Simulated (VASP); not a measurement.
The system is Ca2SeO.

```
O Ca Se
1.0
     3.83860    0.00000    0.00000
     0.00000    3.83860    0.00000
     0.00000    0.00000    5.49445
O Ca Se
1 2 1
Direct
  0.00000 0.00000 0.00000
  0.00000 0.00000 0.50000
  0.50000 0.50000 0.00000
  0.50000 0.50000 0.50000
```

This cell differs from its parent crystal: biaxial xy strain -1.1%.

Base run:

| Item | Value |
| --- | --- |
| Program | VASP 6.6.1 |
| Functional | PBE |
| Potentials or basis | VASP PAW PBE potentials, release 64 (O, Ca_sv, Se) |
| Cutoff | 520 eV |
| k mesh | 6 × 6 × 6 |
| Occupations | fermi-dirac, width 0.02 eV |
| Spin | no spin polarisation |

Its results: band gap on the k mesh 2.01 eV; pressure 2.9 GPa.

The run is repeated on the same cell with these changes: functional from PBE to r2SCAN; occupations from fermi-dirac, width 0.02 eV to gaussian, width 0.01 eV. What comes out?

Band gap on the k mesh 2.48 eV; pressure 2.0 GPa.

Caveats: the PAW data sets were made with another functional, which shifts forces and pressure a little (at least some runs).

A k mesh can miss the band edges.

Wall-clock times with 4 atoms in the input: PBE single point, 1.8 min; r2SCAN single point, 5.8 min. They ran on one MPI rank of Intel Xeon Platinum 8259CL (Skylake/Cascade Lake). Launch command: `mpirun -np 1 vasp_std > vasp.out`. The times give a sense of scale, and aren't a controlled comparison. The hosts were shared, so the times are rough.
